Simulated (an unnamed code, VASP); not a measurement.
# One calculation of BP, two programs

Contents of INCAR:

```
  PREC = Accurate
  ENCUT = 500
  EDIFF = 1E-7
  ISMEAR = 0
  SIGMA = 0.02
  LREAL = F
  LASPH = T
  NELM = 120
  ALGO = Normal
  ISIF = 3
  LWAVE = F
  LCHARG = F
  GGA = CA
  IBRION = 2
  NSW = 100
  EDIFFG = -0.002
  GGA_COMPAT = F
  NELMIN = 4
```

KPOINTS

```
Automatic mesh
0
Gamma
  10 10 10
```

The input POSCAR:

```
BP
1.0
    0.0000000000      2.2600000000      2.2600000000
    2.2600000000      0.0000000000      2.2600000000
    2.2600000000      2.2600000000      0.0000000000
B P
1 1
Direct
    0.0000000000      0.0000000000      0.0000000000
    0.2500000000      0.2500000000      0.2500000000
```

Input for the unnamed code:

```yaml
crystal:
  lattice:
    - [0.0, 2.26, 2.26]
    - [2.26, 0.0, 2.26]
    - [2.26, 2.26, 0.0]
  atoms:
    - { symbol: B, position: [0.0, 0.0, 0.0] }
    - { symbol: P, position: [0.25, 0.25, 0.25] }
basis:
  ecutwfc: 420
kpoints:
  mp_grid: { grid: [10, 10, 10] }
hamiltonian:
  xc: lda
  pseudopotentials: { kind: paw, paw: { folder: soft_1 } }
scf:
  occupations: { method: gaussian, width: 0.02 }
output:
  forces: true
  stress: true
  eigenvalues: true
  write_density: true
  write_potential: true
  elf: true
  volumetric_format: npy
relax:
  adjacent_minimum: "off"
  f_tol: 0.002
  max_steps: 80
  cell: { stress_tol: 0.02 }
```

Alike in both runs: task relaxation of cell and atoms; functional LDA; k mesh 10 × 10 × 10; occupations gaussian, width 0.02 eV; no spin polarisation.

|  | VASP | unnamed code |
| --- | --- | --- |
| version | VASP 6.6.1 | unnamed code |
| potentials or method | VASP PAW LDA potentials, release 64 (B, P), cutoff 500 eV | scalar-relativistic, plane waves, PAW |
| valence electrons in the cell | 8 | 8 |

|  | VASP | unnamed code | unnamed code less VASP |
| --- | --- | --- | --- |
| gap on the k mesh at the Fermi level, each at its own relaxed structure (eV) | 1.15 | 1.15 | 0.000 |
| relaxed volume (Å³/atom) | 11.31 | 11.32 | +0.009 |
| relaxed cell length with the largest relative difference (Å) | 3.175 | 3.175 | +0.0008 |

LDA's correlation is that of Perdew and Zunger in VASP and of Perdew and Wang (1992) in the unnamed code.

Time and hardware:

- unnamed code: 2.9 s of wall time on 4 threads of an Intel Xeon at 2.7 GHz, started by `dft run input.yaml --threads 4 --pin off --max-ram 12288MiB --backend cpu --events-out ev --progress --plain --runs-dir out`.

Each run was timed once on a shared host, so it is rough. The unnamed code's time covers its whole relaxation, of 5 steps. The unnamed code was a development build.
